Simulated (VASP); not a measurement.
Here is a VASP 6.6.1 calculation.

INCAR

```
SYSTEM = ScClO
ALGO = Normal
EDIFF = 1E-6
ENCUT = 1340
GGA_COMPAT = .FALSE.
ISIF = 2
ISMEAR = -1
LASPH = .TRUE.
LCHARG = .FALSE.
LREAL = .FALSE.
LWAVE = .FALSE.
NBANDS = 33
NELM = 120
PREC = Accurate
SIGMA = 0.02
```

Contents of KPOINTS:

```
k-points
0
G
  6 6 3
  0 0 0
```

Contents of POSCAR:

```
ScClO
1.0
    3.4865393659      0.0000000000      0.0000000000
    0.0000000000      3.4865393659      0.0000000000
    0.0000000000      0.0000000000      7.4147210685
Sc Cl O
2 2 2
Direct
    0.0000000000      0.5000000000      0.1417974912
    0.5000000000      0.0000000000      0.8582025088
    0.0000000000      0.5000000000      0.6653189432
    0.5000000000      0.0000000000      0.3346810568
    0.5000000000      0.5000000000      0.0000000000
    0.0000000000      0.0000000000      0.0000000000
```

Potentials or basis: VASP PAW LDA potentials, release 64 (Sc_sv, Cl, O_h).

The run is started by

```bash
$ cat potpaw_LDA.64/Sc_sv/POTCAR potpaw_LDA.64/Cl/POTCAR potpaw_LDA.64/O_h/POTCAR > POTCAR
$ mpirun -np 1 vasp_std > vasp.out
```

(1) What does it give for the band gap on the k mesh?

(2) Estimate the largest force.

(3) Estimate the pressure.

Results:

(1) 3.90 eV (least direct gap 4.01 eV).

(2) 0.182 eV/Å.

(3) 0.8 GPa.

Cost: the LDA single point behind this (6 atoms in its input) took 4.5 min (wall time) on one MPI rank of Intel Xeon Platinum 8259CL (Skylake/Cascade Lake). The host was shared with other jobs, which can slow a run.
